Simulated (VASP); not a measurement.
AlP: single point with PBE+D3(BJ)

The system is AlP, a slab with vacuum.

```
Al P
1.0
     3.92631    0.00000    0.00000
    -1.96315    3.40028    0.00000
     0.00000    0.00000   17.51750
Al P
2 2
Direct
  0.33333 0.66667 0.29489
  0.00000 0.00000 0.41207
  0.66667 0.33333 0.25689
  0.33333 0.66667 0.44562
```

```json
{"Program": "VASP 6.6.1", "Task": "single point", "Functional": "PBE", "Dispersion": "D3(BJ)", "Potentials or basis": "VASP PAW PBE potentials, release 64 (Al, P)", "Cutoff": "400 eV", "k mesh": "9 × 9 × 1", "Occupations": "gaussian, width 0.05 eV", "Spin": "no spin polarisation"}
```

```
Largest force              : 0.005 eV/Å
Band gap on the k mesh     : 0.77 eV (least direct gap 1.20 eV)
Dispersion energy per atom : -0.213 eV
```

Forces on the atoms (eV/Å):
```
Al   0.000  0.000 -0.005
Al   0.000  0.000  0.002
P    0.000  0.000  0.005
P    0.000  0.000 -0.002
```

Levels at points of the mesh, in eV from the valence-band top:
```
           k point  band 5  band 6  band 7  band 8  band 9  band 10  band 11  band 12
(0.00, 0.00, 0.00)   -1.26   -0.38   -0.23   -0.23    1.99     2.86     3.84     3.84
```

It took 62 s on 1 thread of Intel(R) Xeon(R) Processor (Emerald Rapids), on a shared host, peak memory 0.29 GiB.

Caveat: semilocal functionals underestimate gaps, and a narrow one can read as zero.
